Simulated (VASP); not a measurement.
Here is a VASP 6.6.1 calculation.

INCAR

```
  ALGO = All
  EDIFF = 1E-6
  ENCUT = 690
  GGA = PE
  GGA_COMPAT = F
  ISEARCH = 1
  ISIF = 2
  ISMEAR = 0
  KPAR = 4
  LASPH = T
  LCHARG = F
  LMAXMIX = 6
  LREAL = F
  LWAVE = F
  NBANDS = 36
  NELM = 300
  PREC = Accurate
  SIGMA = 0.1
```

KPOINTS

```
k-points
0
Gamma
  4 4 4
```

POSCAR

```
SrSmBr4
1.0
    0.0000000000      4.7403765000      4.7403765000
    4.7403765000      0.0000000000      4.7403765000
    4.7403765000      4.7403765000      0.0000000000
Sr Sm Br
1 1 4
Direct
    0.7500000000      0.7500000000      0.7500000000
    0.0000000000      0.0000000000      0.0000000000
    0.3750000000      0.3750000000      0.8750000000
    0.3750000000      0.8750000000      0.3750000000
    0.8750000000      0.3750000000      0.3750000000
    0.3750000000      0.3750000000      0.3750000000
```

Potentials or basis: VASP PAW PBE potentials, release 64 (Sr_sv, Sm, Br).

The run is started by

```sh
$ cat potpaw_PBE.64/Sr_sv/POTCAR potpaw_PBE.64/Sm/POTCAR potpaw_PBE.64/Br/POTCAR > POTCAR
$ mpirun -np 4 vasp_std > vasp.out
```

**Question.** Predict the band gap on the k mesh.

**Answer.** Zero (bands 27 and 28 overlap by 0.08 eV).

**Question.** Predict the pressure.

**Answer.** -1.5 GPa.

Caveat: spin-orbit coupling is left out, which moves the levels of the heavy elements; the run has no spin polarisation; semilocal functionals describe open f shells poorly, which spoils levels, moments and volumes. Spin polarisation is off, so any magnetic state and its effect on volume and gap are missing.

The PBE single point behind this (6 atoms in its input) took 9.6 min on 4 MPI ranks of Intel Xeon Platinum 8375C (Ice Lake). The host was shared, so the time is rough.
